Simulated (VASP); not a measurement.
Write the native input for VASP 6.6.1 that does the following.

| Quantity | Value |
| --- | --- |
| Task | single point |
| Functional | PBE |
| Dispersion | D4 |
| Potentials or basis | VASP PAW PBE potentials, release 64 (Na_pv, Cl) |
| Cutoff | 500 eV |
| k mesh | 8 × 8 × 8 |
| Occupations | gaussian, width 0.02 eV |
| Spin | no spin polarisation |
| Dipole correction | no |
| Further INCAR settings | ALGO = Normal; EDIFF = 1e-06; NBANDS = 14 |

The structure of NaCl lies in POSCAR:

```
NaCl
1.0
    0.0000000000      2.7599028167      2.7599028167
    2.7599028167      0.0000000000      2.7599028167
    2.7599028167      2.7599028167      0.0000000000
Na Cl
1 1
Direct
    0.0000000000      0.0000000000      0.0000000000
    0.5000000000      0.5000000000      0.5000000000
```

The input as run:

INCAR

```
SYSTEM = NaCl
PREC = Accurate ; ENCUT = 500
EDIFF = 1E-6 ; ISMEAR = 0
SIGMA = 0.02 ; LREAL = .FALSE.
LASPH = .TRUE. ; NELM = 120
ALGO = Normal ; ISIF = 2
LWAVE = .FALSE. ; LCHARG = .FALSE.
GGA = PE ; IVDW = 13
NBANDS = 14 ; GGA_COMPAT = .FALSE.
```

KPOINTS

```
regular mesh
0
G
  8 8 8
  0 0 0
```

Potentials or basis: VASP PAW PBE potentials, release 64 (Na_pv, Cl).

Command:

```console
$ cat potpaw_PBE.64/Na_pv/POTCAR potpaw_PBE.64/Cl/POTCAR > POTCAR
$ mpirun -np 1 vasp_std > vasp.out
```

It gave:

| Property | Result |
| --- | --- |
| Pressure | 1.8 GPa |
| Band gap on the k mesh | 5.37 eV |
| Dispersion energy per atom | -0.105 eV |

It took 8.2 s on 1 thread of Intel Xeon 8481C, on a shared host, peak memory 0.15 GiB.
